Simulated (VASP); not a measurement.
# Pt in VASP: relaxation of the atoms with PBE

Aim: the relaxation of the atoms of Pt with PBE.

Everything below comes from runs of VASP 6.6.1. Logs are shortened: lines on timing, memory, paths and dates and some standing lists are left out, and cuts for length are marked.

## (1) The cell of the first run

The cell holds a slab with vacuum, 5 atoms: a = 2.807 Å, b = 2.807 Å, c = 24.169 Å, α = 90.00°, β = 90.00°, γ = 120.00°.

## (2) Relaxation of the atoms, PBE

INCAR

```
PREC = Accurate ; ENCUT = 520
EDIFF = 1E-6 ; ISMEAR = 0
SIGMA = 0.1 ; LREAL = F
LASPH = T ; NELM = 80
ALGO = Normal ; ISIF = 2
LWAVE = F ; LCHARG = F
LDIPOL = T ; IDIPOL = 3
DIPOL = 0.5 0.5 0.500 ; GGA = PE
IBRION = 2 ; NSW = 80
EDIFFG = -0.02
```

KPOINTS

```
Automatic mesh
0
Gamma
  12 12 1
```

POSCAR

```
Pt
1.0
    2.8073770645      0.0000000000      0.0000000000
   -1.4036885323      2.4312598559      0.0000000000
    0.0000000000      0.0000000000     24.1688550982
Pt
5
Direct
    0.6666666667      0.3333333333      0.3103167266
    0.3333333333      0.6666666667      0.4051583633
    0.0000000000      0.0000000000      0.5000000000
    0.6666666667      0.3333333333      0.5948416367
    0.3333333333      0.6666666667      0.6896832734
```

Potentials or basis: VASP PAW PBE potentials, release 64 (Pt).

The run is started by

```sh
$ cat potpaw_PBE.64/Pt/POTCAR > POTCAR
$ mpirun -np 1 vasp_std > vasp.out
```

OUTCAR:

```text
PREC = Accurate
   ENCUT = 520
   EDIFF = 1E-6
   ISMEAR = 0
   LREAL = F
   LASPH = T
   NELM = 80
   ISIF = 2
   GGA = PE
   IBRION = 2
   NSW = 80
   EDIFFG = -0.02

 ion  position               nearest neighbor table
   1  0.667  0.333  0.310-   2 2.81   2 2.81   2 2.81
   2  0.333  0.667  0.405-   1 2.81   3 2.81   1 2.81   3 2.81   3 2.81   1 2.81
   3  0.000  0.000  0.500-   2 2.81   4 2.81   4 2.81   2 2.81   4 2.81   2 2.81
   4  0.667  0.333  0.595-   5 2.81   3 2.81   5 2.81   3 2.81   3 2.81   5 2.81
   5  0.333  0.667  0.690-   4 2.81   4 2.81   4 2.81

  LATTYP: Found a hexagonal cell.
 ALAT       =     2.8073770645
 C/A-ratio  =     8.6090519880

  Lattice vectors:

 A1 = (   2.8073770645,   0.0000000000,   0.0000000000)
 A2 = (  -1.4036885323,   2.4312598559,   0.0000000000)
 A3 = (   0.0000000000,   0.0000000000,  24.1688550982)

Analysis of symmetry for initial positions (statically):
=====================================================================
 Subroutine PRICEL returns:
 Original cell was already a primitive cell.

 Routine SETGRP: Setting up the symmetry group for a
 hexagonal supercell.

 Subroutine GETGRP returns: Found 12 space group operations
 (whereof 12 operations were pure point group operations)
 out of a pool of 24 trial point group operations.

The static configuration has the point symmetry D_3d.

Analysis of symmetry for dynamics (positions and initial velocities):
=====================================================================
 Subroutine PRICEL returns:
 Original cell was already a primitive cell.

 Routine SETGRP: Setting up the symmetry group for a
 hexagonal supercell.

 Subroutine GETGRP returns: Found 12 space group operations
 (whereof 12 operations were pure point group operations)
 out of a pool of 24 trial point group operations.

The dynamic configuration has the point symmetry D_3d.

 Subroutine INISYM returns: Found 12 space group operations
 (whereof 12 operations are pure point group operations),
 and found     1 'primitive' translations

----------------------------------------------------------------------------------------

                                     Primitive cell

  volume of cell :     164.9636

  direct lattice vectors                    reciprocal lattice vectors
     2.807377064  0.000000000  0.000000000     0.356204378  0.205654693  0.000000000
    -1.403688532  2.431259856  0.000000000     0.000000000  0.411309387  0.000000000
     0.000000000  0.000000000 24.168855098     0.000000000  0.000000000  0.041375564

  length of vectors
     2.807377064  2.807377065 24.168855098     0.411309387  0.411309387  0.041375564

  position of ions in fractional coordinates (direct lattice)
     0.666666667  0.333333333  0.310316727
     0.333333333  0.666666667  0.405158363
     0.000000000  0.000000000  0.500000000
     0.666666667  0.333333333  0.594841637
     0.333333333  0.666666667  0.689683273

  ion indices of the primitive-cell ions
   primitive index   ion index
                 1           1
                 2           2
                 3           3
                 4           4
                 5           5

----------------------------------------------------------------------------------------

 KPOINTS: Automatic mesh

Automatic generation of k-mesh.
 Grid dimensions read from file:
 generate k-points for:   12   12    1

 Generating k-lattice:

  Cartesian coordinates                     Fractional coordinates (reciprocal lattice)
     0.029683698  0.017137891  0.000000000     0.083333333  0.000000000  0.000000000
     0.000000000  0.034275782  0.000000000     0.000000000  0.083333333  0.000000000
     0.000000000  0.000000000  0.041375564     0.000000000  0.000000000  1.000000000

  Length of vectors
     0.034275782  0.034275782  0.041375564

  Shift w.r.t. Gamma in fractional coordinates (k-lattice)
     0.000000000  0.000000000  0.000000000

 Subroutine IBZKPT returns following result:
 ===========================================

 Found     19 irreducible k-points:

 Following reciprocal coordinates:
            Coordinates               Weight
  0.000000  0.000000  0.000000      1.000000
  0.083333 -0.000000  0.000000      6.000000
  0.166667  0.000000  0.000000      6.000000
  0.250000  0.000000  0.000000      6.000000
  0.333333 -0.000000  0.000000      6.000000
  0.416667 -0.000000  0.000000      6.000000
[... 11 lines left out ...]
  0.333333  0.250000  0.000000     12.000000
  0.333333  0.333333  0.000000      2.000000
   k-points           NKPTS =     19   k-points in BZ     NKDIM =     19   number of bands    NBANDS=     30
   number of dos      NEDOS =    301   number of ions     NIONS =      5
   total plane-waves  NPLWV = 103680
   dimension x,y,z NGX =    24 NGY =   24 NGZ =  180
   dimension x,y,z NGXF=    48 NGYF=   48 NGZF=  360
   ions per type =               5
   NGX,Y,Z   is equivalent  to a cutoff of  14.21, 14.21, 12.38 a.u.
   NGXF,Y,Z  is equivalent  to a cutoff of  28.42, 28.42, 24.76 a.u.
 SYSTEM =  unknown system
   PREC   = accura    normal or accurate (medium, high low for compatibility)
   ISTART =      0    job   : 0-new  1-cont  2-samecut
   ICHARG =      2    charge: 1-file 2-atom 10-const
   ISPIN  =      1    spin polarized calculation?
   LNONCOLLINEAR =      F non collinear calculations
   LSORBIT =      F    spin-orbit coupling
   LASPH  =      T    aspherical Exc in radial PAW
   ENCUT  =  520.0 eV  38.22 Ry    6.18 a.u.   5.22  5.22 44.94*2*pi/ulx,y,z
   NELM   =     80;   NELMIN=  2; NELMDL= -5     # of ELM steps
   EDIFF  = 0.1E-05   stopping-criterion for ELM
   LREAL  =      F    real-space projection
   EDIFFG = -.2E-01   stopping-criterion for IOM
   NSW    =     80    number of steps for IOM
   IBRION =      2    ionic relax: 0-MD 1-quasi-New 2-CG
   NFREE  =      1    steps in history (QN), initial steepest desc. (CG)
   ISIF   =      2    stress and relaxation
   ISYM   =      2    0-nonsym 1-usesym 2-fastsym
   POTIM  = 0.5000    time-step for ionic-motion
   TEBEG  =    0.0;   TEEND  =   0.0 temperature during run
   PSTRESS=    0.0 pullay stress
   NELECT =      50.0000    total number of electrons
   NUPDOWN=      -1.0000    fix difference up-down
   EMIN   =  10.00;   EMAX   =-10.00  energy-range for DOS
   EFERMI =   0.00;   METHOD = LEGACY
   ISMEAR =     0;   SIGMA  =   0.10  broadening in eV -4-tet -1-fermi 0-gaus
   EFERMI_NEDOS =   21; number of points for ismear=-14 and -15
   IALGO  =     38    algorithm
   IMIX   =      4    mixing-type and parameters
     AMIX     =   0.40;   BMIX     =  1.00
     AMIX_MAG =   1.60;   BMIX_MAG =  1.00
  volume/ion in A,a.u.               =      32.99       222.65
  Fermi-wavevector in a.u.,A,eV,Ry     =   1.099686  2.078106 16.453657  1.209310
  Thomas-Fermi vector in A             =   2.236085
   LORBIT       =      0    0 simple, 1 ext, 2 COOP (PROOUT), +10 PAW based schemes
   GGA     = PE    functional components
   LHFCALC =     F    Hartree Fock is set to
   AEXX    =    0.0000 exact exchange contribution
   IVDW    =     0    specifies the selected vdW correction
   LEPSILON=     F    determine dielectric tensor
   LRPA    =     F    only Hartree local field effects (RPA)
 conjugate gradient relaxation of ions
 non-spin polarized calculation
 Gauss-broadening in eV      SIGMA  =   0.10
  energy-cutoff  :      520.00
  volume of cell :      164.96
 maximum number of plane-waves:      4479
 NGX is ok and might be reduce to    24

--------------------------------------- Ionic step        1  -------------------------------------------

 number of electron      49.9999995 magnetization

 Free energy of the ion-electron system (eV)
  ---------------------------------------------------
  ext. energy  EPLUGINS =         0.00000000
  ---------------------------------------------------
  free energy    TOTEN  =       -29.24871425 eV

  energy without entropy =      -29.19198378  energy(sigma->0) =      -29.22034901

------------------------ aborting loop because EDIFF is reached ----------------------------------------

  FORCE on cell =-STRESS in cart. coord.  units (eV):
  Direction    XX          YY          ZZ          XY          YZ          ZX
  --------------------------------------------------------------------------------------
  -------------------------------------------------------------------------------------
  Total       -4.3571988     -4.3571988     -0.3967954      0.0000000      0.0000000      0.0000000
  in kB      -42.3184504    -42.3184504     -3.8537990      0.0000000      0.0000000      0.0000000
  external PRESSURE =     -29.4968999 kB  Pullay stress =       0.0000000 kB
[... 63 lines left out ...]
  energy  without entropy=      -29.1971491823  energy(sigma->0) =      -29.22523330

--------------------------------------- Ionic step        3  -------------------------------------------

 number of electron      49.9999996 magnetization

 dipolmoment           0.000000      0.000000      0.000000 electrons x Angstroem

------------------------ aborting loop because EDIFF is reached ----------------------------------------

  FORCE on cell =-STRESS in cart. coord.  units (eV):
  Direction    XX          YY          ZZ          XY          YZ          ZX
  --------------------------------------------------------------------------------------
  -------------------------------------------------------------------------------------
  Total       -4.4107052     -4.4107052     -0.6227285      0.0000000      0.0000000     -0.0000000
  in kB      -42.8381207    -42.8381207     -6.0481304      0.0000000      0.0000000     -0.0000000
  external PRESSURE =     -30.5747906 kB  Pullay stress =       0.0000000 kB
[... 102 lines left out ...]
  energy  without entropy=      -29.1993902717  energy(sigma->0) =      -29.22711559

--------------------------------------- Ionic step        6  -------------------------------------------

 number of electron      49.9999995 magnetization

 dipolmoment           0.000000      0.000000     -0.000000 electrons x Angstroem

 Free energy of the ion-electron system (eV)
  ---------------------------------------------------
  ext. energy  EPLUGINS =         0.00000000
  ---------------------------------------------------
  free energy    TOTEN  =       -29.25516191 eV

  energy without entropy =      -29.20038224  energy(sigma->0) =      -29.22777207

 E-fermi :   1.9891     XC(G=0):  -7.0023

 val. band max:        1.9834330131   @ k =   0.4167   0.1667   0.0000
 cond. band min:       1.9893565163   @ k =   0.5000   0.0000   0.0000
 fundamental gap:      0.0059235032
 Fermi energy:         1.9890530358

 k-point     1 :       0.0000    0.0000    0.0000
  band No.  band energies     occupation
      1      -7.5432      2.00000
      2      -6.4887      2.00000
      3      -5.4500      2.00000
      4      -4.8136      2.00000
      5      -4.7557      2.00000
      6      -1.7268      2.00000
[... 616 lines left out ...]
     29       7.3372      0.00000
     30       7.3372      0.00000

------------------------ aborting loop because EDIFF is reached ----------------------------------------

 vacuum level on the upper side and lower side of the slab       (xc-potential included)        -0.006        -0.006

  FORCE on cell =-STRESS in cart. coord.  units (eV):
  Direction    XX          YY          ZZ          XY          YZ          ZX
  --------------------------------------------------------------------------------------
  -------------------------------------------------------------------------------------
  Total       -3.9477093     -3.9477093      0.0611745      0.0000000     -0.0000000     -0.0000000
  in kB      -38.3413625    -38.3413625      0.5941451      0.0000000     -0.0000000     -0.0000000
  external PRESSURE =     -25.3628600 kB  Pullay stress =       0.0000000 kB

 VOLUME and BASIS-vectors are now :
 -----------------------------------------------------------------------------
  energy-cutoff  :      520.00
  volume of cell :      164.96
      direct lattice vectors                 reciprocal lattice vectors
     2.807377064  0.000000000  0.000000000     0.356204378  0.205654693  0.000000000
    -1.403688532  2.431259856  0.000000000     0.000000000  0.411309387  0.000000000
     0.000000000  0.000000000 24.168855098     0.000000000  0.000000000  0.041375564
[... 11 lines left out ...]
  FREE ENERGIE OF THE ION-ELECTRON SYSTEM (eV)
  ---------------------------------------------------
  free  energy   TOTEN  =       -29.2551619082 eV

  energy  without entropy=      -29.2003822398  energy(sigma->0) =      -29.22777207

 reached required accuracy - stopping structural energy minimisation

 vacuum level on the upper side and lower side of the slab         7.665         7.665
```

Run time: 7.1 min. Hardware: 1 thread of Intel Xeon Platinum 8488C (Sapphire Rapids), shared host; peak memory 0.34 GiB.

Results:

- Free energy: -29.2552 eV
- Energy gained by relaxing: 1.3 meV/atom
- Ionic steps: 6
- Largest force after relaxing: 0.011 eV/Å
- Band gap on the k mesh: zero (bands 25 and 26 overlap by 1.45 eV)

Forces in eV/Å, atoms in the order of the input:
```
Pt   0.000  0.000 -0.011
Pt   0.000  0.000 -0.007
Pt   0.000  0.000  0.000
Pt   0.000  0.000  0.007
Pt   0.000  0.000  0.011
```

The path:
```csv
step,energy change (eV),largest force (eV/Å),pressure (GPa)
1,0.0000,0.2542,-2.95
2,-0.0046,0.0917,-3.03
3,-0.0051,0.0518,-3.06
4,-0.0054,0.0450,-3.01
5,-0.0061,0.0259,-2.85
6,-0.0064,0.0111,-2.54
```

Final structure:
```cif
data_structure
_symmetry_space_group_name_H-M 'P 1'
_symmetry_Int_Tables_number 1
_cell_length_a 2.8074
_cell_length_b 2.8074
_cell_length_c 24.1689
_cell_angle_alpha 90.000
_cell_angle_beta 90.000
_cell_angle_gamma 120.000
_cell_volume 164.96
loop_
_atom_site_label
_atom_site_type_symbol
_atom_site_fract_x
_atom_site_fract_y
_atom_site_fract_z
_atom_site_occupancy
Pt1 Pt 0.66667 0.33333 0.31111 1
Pt2 Pt 0.33333 0.66667 0.40653 1
Pt3 Pt 0.00000 0.00000 0.50000 1
Pt4 Pt 0.66667 0.33333 0.59347 1
Pt5 Pt 0.33333 0.66667 0.68889 1
```

Levels at points of the mesh, in eV from the Fermi level:
```
           k point  band 23  band 24  band 25  band 26  band 27  band 28
(0.00, 0.00, 0.00)    -1.41    -0.92    -0.92    -0.32    -0.32    -0.09
(0.50, 0.00, 0.00)     0.30     0.55     0.57     0.72     2.15     2.48
```

Caveat: the highest band is partly filled, so the run has too few bands; spin-orbit coupling is left out, which moves the levels of the heavy elements.
